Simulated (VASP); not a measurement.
# PbW2 (Fm-3m) in VASP: single point with PBE

Aim: the single point of PbW2 with PBE.

Everything below comes from runs of VASP 6.6.1. Logs are shortened: lines on timing, memory, paths and dates and some standing lists are left out, and cuts for length are marked.

### Step 1. The cell of the first run

It takes space group Fm-3m (No. 225, cubic). Conventional cell: a = 6.378 Å, b = 6.378 Å, c = 6.378 Å, α = 90.00°, β = 90.00°, γ = 90.00°. Pb (site symmetry m-3m) has 8 W at 2.76 Å within 3.6 Å. W (site symmetry -43m) has 4 Pb at 2.76 Å and 6 W at 3.19 Å within 3.6 Å.

The cell was generated, and may not be a known phase.

### Step 2. Single point, PBE

Input file INCAR:

```
SYSTEM = PbW2
PREC = Accurate
ENCUT = 500
EDIFF = 1E-6
ISMEAR = 0
SIGMA = 0.2
LREAL = .False.
LASPH = .True.
NELM = 120
ALGO = Normal
ISIF = 2
LWAVE = .False.
LCHARG = .False.
GGA = PE
NBANDS = 28
GGA_COMPAT = .False.
```

Input file KPOINTS:

```
regular mesh
0
Gamma
  5 5 5
  0 0 0
```

Input file POSCAR:

```
PbW2
1.0
    0.0000000000      3.1888592077      3.1888592077
    3.1888592077      0.0000000000      3.1888592077
    3.1888592077      3.1888592077      0.0000000000
Pb W
1 2
Direct
    0.0000000000      0.0000000000      0.0000000000
    0.2500000000      0.2500000000      0.2500000000
    0.7500000000      0.7500000000      0.7500000000
```

Potentials or basis: VASP PAW PBE potentials, release 64 (Pb_d, W_sv).

Launch:

```console
cat potpaw_PBE.64/Pb_d/POTCAR potpaw_PBE.64/W_sv/POTCAR > POTCAR
mpirun -np 1 vasp_std > vasp.out
```

OUTCAR:

```text
SYSTEM = PbW2
   PREC = Accurate
   ENCUT = 500
   EDIFF = 1E-6
   ISMEAR = 0
   LREAL = .False.
   LASPH = .True.
   NELM = 120
   ISIF = 2
   GGA = PE

 ion  position               nearest neighbor table
   1  0.000  0.000  0.000-   3 2.76   3 2.76   3 2.76   2 2.76   3 2.76   2 2.76   2 2.76   2 2.76

   2  0.250  0.250  0.250-   1 2.76   1 2.76   1 2.76   1 2.76   3 3.19   3 3.19   3 3.19   3 3.19
                             3 3.19   3 3.19
   3  0.750  0.750  0.750-   1 2.76   1 2.76   1 2.76   1 2.76   2 3.19   2 3.19   2 3.19   2 3.19
                             2 3.19   2 3.19

  LATTYP: Found a face centered cubic cell.
 ALAT       =     6.3777184154

  Lattice vectors:

 A1 = (   0.0000000000,   3.1888592077,   3.1888592077)
 A2 = (   3.1888592077,   0.0000000000,   3.1888592077)
 A3 = (   3.1888592077,   3.1888592077,   0.0000000000)

Analysis of symmetry for initial positions (statically):
=====================================================================
 Subroutine PRICEL returns:
 Original cell was already a primitive cell.

 Routine SETGRP: Setting up the symmetry group for a
 face centered cubic supercell.

 Subroutine GETGRP returns: Found 48 space group operations
 (whereof 48 operations were pure point group operations)
 out of a pool of 48 trial point group operations.

The static configuration has the point symmetry O_h .

Analysis of symmetry for dynamics (positions and initial velocities):
=====================================================================
 Subroutine PRICEL returns:
 Original cell was already a primitive cell.

 Routine SETGRP: Setting up the symmetry group for a
 face centered cubic supercell.

 Subroutine GETGRP returns: Found 48 space group operations
 (whereof 48 operations were pure point group operations)
 out of a pool of 48 trial point group operations.

The dynamic configuration has the point symmetry O_h .

 Subroutine INISYM returns: Found 48 space group operations
 (whereof 48 operations are pure point group operations),
 and found     1 'primitive' translations

----------------------------------------------------------------------------------------

                                     Primitive cell

  volume of cell :      64.8539

  direct lattice vectors                    reciprocal lattice vectors
     0.000000000  3.188859208  3.188859208    -0.156795884  0.156795884  0.156795884
     3.188859208  0.000000000  3.188859208     0.156795884 -0.156795884  0.156795884
     3.188859208  3.188859208  0.000000000     0.156795884  0.156795884 -0.156795884

  length of vectors
     4.509727940  4.509727940  4.509727940     0.271578438  0.271578438  0.271578438

  position of ions in fractional coordinates (direct lattice)
     0.000000000  0.000000000  0.000000000
     0.250000000  0.250000000  0.250000000
     0.750000000  0.750000000  0.750000000

  ion indices of the primitive-cell ions
   primitive index   ion index
                 1           1
                 2           2
                 3           3

----------------------------------------------------------------------------------------

 KPOINTS: regular mesh

Automatic generation of k-mesh.
 Grid dimensions read from file:
 generate k-points for:    5    5    5

 Generating k-lattice:

  Cartesian coordinates                     Fractional coordinates (reciprocal lattice)
    -0.031359177  0.031359177  0.031359177     0.200000000  0.000000000  0.000000000
     0.031359177 -0.031359177  0.031359177     0.000000000  0.200000000  0.000000000
     0.031359177  0.031359177 -0.031359177     0.000000000  0.000000000  0.200000000

  Length of vectors
     0.054315688  0.054315688  0.054315688

  Shift w.r.t. Gamma in fractional coordinates (k-lattice)
     0.000000000  0.000000000  0.000000000

 Subroutine IBZKPT returns following result:
 ===========================================

 Found     10 irreducible k-points:

 Following reciprocal coordinates:
            Coordinates               Weight
  0.000000  0.000000  0.000000      1.000000
  0.200000  0.000000  0.000000      8.000000
  0.400000  0.000000  0.000000      8.000000
  0.200000  0.200000  0.000000      6.000000
  0.400000  0.200000  0.000000     24.000000
 -0.400000  0.200000  0.000000     24.000000
 -0.200000  0.200000  0.000000     12.000000
  0.400000  0.400000  0.000000      6.000000
 -0.400000  0.400000  0.000000     12.000000
 -0.400000  0.400000  0.200000     24.000000
   k-points           NKPTS =     10   k-points in BZ     NKDIM =     10   number of bands    NBANDS=     28
   number of dos      NEDOS =    301   number of ions     NIONS =      3
   total plane-waves  NPLWV =  46656
   dimension x,y,z NGX =    36 NGY =   36 NGZ =   36
   dimension x,y,z NGXF=    72 NGYF=   72 NGZF=   72
   ions per type =               1   2
   NGX,Y,Z   is equivalent  to a cutoff of  13.27, 13.27, 13.27 a.u.
   NGXF,Y,Z  is equivalent  to a cutoff of  26.54, 26.54, 26.54 a.u.
 SYSTEM =  PbW2
   PREC   = accura    normal or accurate (medium, high low for compatibility)
   ISTART =      0    job   : 0-new  1-cont  2-samecut
   ICHARG =      2    charge: 1-file 2-atom 10-const
   ISPIN  =      1    spin polarized calculation?
   LNONCOLLINEAR =      F non collinear calculations
   LSORBIT =      F    spin-orbit coupling
   LASPH  =      T    aspherical Exc in radial PAW
   ENCUT  =  500.0 eV  36.75 Ry    6.06 a.u.   8.22  8.22  8.22*2*pi/ulx,y,z
   NELM   =    120;   NELMIN=  2; NELMDL= -5     # of ELM steps
   EDIFF  = 0.1E-05   stopping-criterion for ELM
   LREAL  =      F    real-space projection
[... 7 lines left out ...]
   TEBEG  =    0.0;   TEEND  =   0.0 temperature during run
   PSTRESS=    0.0 pullay stress
   NELECT =      42.0000    total number of electrons
   NUPDOWN=      -1.0000    fix difference up-down
   EMIN   =  10.00;   EMAX   =-10.00  energy-range for DOS
   EFERMI =   0.00;   METHOD = LEGACY
   ISMEAR =     0;   SIGMA  =   0.20  broadening in eV -4-tet -1-fermi 0-gaus
   EFERMI_NEDOS =   21; number of points for ismear=-14 and -15
   IALGO  =     38    algorithm
   IMIX   =      4    mixing-type and parameters
     AMIX     =   0.40;   BMIX     =  1.00
     AMIX_MAG =   1.60;   BMIX_MAG =  1.00
  volume/ion in A,a.u.               =      21.62       145.89
  Fermi-wavevector in a.u.,A,eV,Ry     =   1.416378  2.676567 27.295020  2.006127
  Thomas-Fermi vector in A             =   2.537719
   LORBIT       =      0    0 simple, 1 ext, 2 COOP (PROOUT), +10 PAW based schemes
   GGA     = PE    functional components
   LHFCALC =     F    Hartree Fock is set to
   AEXX    =    0.0000 exact exchange contribution
   IVDW    =     0    specifies the selected vdW correction
   LEPSILON=     F    determine dielectric tensor
   LRPA    =     F    only Hartree local field effects (RPA)
 non-spin polarized calculation
 Gauss-broadening in eV      SIGMA  =   0.20
  energy-cutoff  :      500.00
  volume of cell :       64.85
 maximum number of plane-waves:      1654
 NGX is ok and might be reduce to    36

 number of electron      42.0000001 magnetization

 Free energy of the ion-electron system (eV)
  ---------------------------------------------------
  ext. energy  EPLUGINS =         0.00000000
  ---------------------------------------------------
  free energy    TOTEN  =       -23.16151798 eV

  energy without entropy =      -23.02169776  energy(sigma->0) =      -23.09160787

 E-fermi :   8.6667     XC(G=0): -11.7482

 val. band max:        8.6406758762   @ k =   0.4000   0.0000   0.0000
 cond. band min:       8.6774987861   @ k =  -0.4000   0.4000   0.0000
 fundamental gap:      0.0368229099
 Fermi energy:         8.6667440859

 k-point     1 :       0.0000    0.0000    0.0000
  band No.  band energies     occupation
      1     -65.6134      2.00000
      2     -65.5905      2.00000
      3     -29.8847      2.00000
      4     -29.8847      2.00000
      5     -29.8847      2.00000
      6     -29.7193      2.00000
[... 20 lines left out ...]
     27      13.8252      0.00000
     28      13.8252      0.00000

 k-point     2 :       0.2000    0.0000    0.0000
  band No.  band energies     occupation
      1     -65.6113      2.00000
      2     -65.5927      2.00000
      3     -29.8692      2.00000
      4     -29.8692      2.00000
      5     -29.8690      2.00000
      6     -29.7390      2.00000
[... 20 lines left out ...]
     27      14.4457      0.00000
     28      14.4457      0.00000

 k-point     3 :       0.4000    0.0000    0.0000
  band No.  band energies     occupation
      1     -65.6055      2.00000
      2     -65.5984      2.00000
      3     -29.8312      2.00000
      4     -29.8285      2.00000
      5     -29.8285      2.00000
      6     -29.7834      2.00000
[... 20 lines left out ...]
     27      14.6561      0.00000
     28      14.6561      0.00000

 k-point     4 :       0.2000    0.2000    0.0000
  band No.  band energies     occupation
      1     -65.6108      2.00000
      2     -65.5932      2.00000
      3     -29.8903      2.00000
      4     -29.8903      2.00000
      5     -29.8164      2.00000
      6     -29.7929      2.00000
[... 20 lines left out ...]
     27      12.2726      0.00000
     28      13.2882      0.00000

 k-point     5 :       0.4000    0.2000    0.0000
  band No.  band energies     occupation
      1     -65.6069      2.00000
      2     -65.5969      2.00000
      3     -29.8799      2.00000
      4     -29.8783      2.00000
      5     -29.8535      2.00000
      6     -29.7583      2.00000
[... 20 lines left out ...]
     27      12.9109      0.00000
     28      13.9941      0.00000

 k-point     6 :      -0.4000    0.2000    0.0000
  band No.  band energies     occupation
      1     -65.6027      2.00000
      2     -65.6012      2.00000
      3     -29.8926      2.00000
      4     -29.8433      2.00000
      5     -29.8374      2.00000
      6     -29.7689      2.00000
[... 20 lines left out ...]
     27      13.2248      0.00000
     28      13.9452      0.00000

 k-point     7 :      -0.2000    0.2000    0.0000
  band No.  band energies     occupation
      1     -65.6082      2.00000
      2     -65.5958      2.00000
      3     -29.8975      2.00000
      4     -29.8230      2.00000
      5     -29.8219      2.00000
      6     -29.7896      2.00000
[... 20 lines left out ...]
     27      12.6521      0.00000
     28      13.7438      0.00000

 k-point     8 :       0.4000    0.4000    0.0000
  band No.  band energies     occupation
      1     -65.6064      2.00000
      2     -65.5974      2.00000
      3     -29.9102      2.00000
      4     -29.8994      2.00000
      5     -29.8994      2.00000
      6     -29.7062      2.00000
[... 20 lines left out ...]
     27      11.6627      0.00000
     28      13.9712      0.00000

 k-point     9 :      -0.4000    0.4000    0.0000
  band No.  band energies     occupation
      1     -65.6043      2.00000
      2     -65.5996      2.00000
      3     -29.9248      2.00000
      4     -29.8862      2.00000
      5     -29.8839      2.00000
      6     -29.7222      2.00000
[... 20 lines left out ...]
     27      11.9937      0.00000
     28      14.1595      0.00000

 k-point    10 :      -0.4000    0.4000    0.2000
  band No.  band energies     occupation
      1     -65.6038      2.00000
      2     -65.6000      2.00000
      3     -29.9102      2.00000
      4     -29.8995      2.00000
      5     -29.8322      2.00000
      6     -29.7751      2.00000
[... 20 lines left out ...]
     27      12.0207      0.00000
     28      15.3305      0.00000

------------------------ aborting loop because EDIFF is reached ----------------------------------------

  FORCE on cell =-STRESS in cart. coord.  units (eV):
  Direction    XX          YY          ZZ          XY          YZ          ZX
  --------------------------------------------------------------------------------------
  -------------------------------------------------------------------------------------
  Total       -0.1329628     -0.1329628     -0.1329628     -0.0000000      0.0000000      0.0000000
  in kB       -3.2847688     -3.2847688     -3.2847688     -0.0000000      0.0000000      0.0000000
  external PRESSURE =      -3.2847688 kB  Pullay stress =       0.0000000 kB

 VOLUME and BASIS-vectors are now :
 -----------------------------------------------------------------------------
  energy-cutoff  :      500.00
  volume of cell :       64.85
      direct lattice vectors                 reciprocal lattice vectors
     0.000000000  3.188859208  3.188859208    -0.156795884  0.156795884  0.156795884
     3.188859208  0.000000000  3.188859208     0.156795884 -0.156795884  0.156795884
     3.188859208  3.188859208  0.000000000     0.156795884  0.156795884 -0.156795884

 POSITION                                       TOTAL-FORCE (eV/Angst)
 -----------------------------------------------------------------------------------
      0.00000      0.00000      0.00000        -0.000000     -0.000000     -0.000000
      1.59443      1.59443      1.59443         0.000000      0.000000      0.000000
      4.78329      4.78329      4.78329        -0.000000     -0.000000     -0.000000
 -----------------------------------------------------------------------------------
    total drift:                                0.000000      0.000000      0.000000

  FREE ENERGIE OF THE ION-ELECTRON SYSTEM (eV)
  ---------------------------------------------------
  free  energy   TOTEN  =       -23.1615179769 eV

  energy  without entropy=      -23.0216977636  energy(sigma->0) =      -23.09160787
```

Wall time 25 s (1 thread of AMD EPYC (Zen 3), shared host); peak memory 0.18 GiB.

Results:

```yaml
Free_energy: -23.1615 eV
Pressure: -0.3 GPa
Band_gap_on_the_k_mesh: zero (bands 21 and 22 overlap by 1.72 eV)
```

Levels at points of the mesh, in eV from the Fermi level:
| k point | band 17 | band 18 | band 19 | band 20 | band 21 | band 22 | band 23 | band 24 |
| --- | --- | --- | --- | --- | --- | --- | --- | --- |
| (0.00, 0.00, 0.00) | -4.07 | -2.56 | -2.56 | 1.23 | 1.67 | 1.67 | 1.67 | 3.11 |

Caveat: spin-orbit coupling is left out, which moves the levels of the heavy elements.

The gap in the log of VASP goes by the Fermi energy; the results here count the filled bands.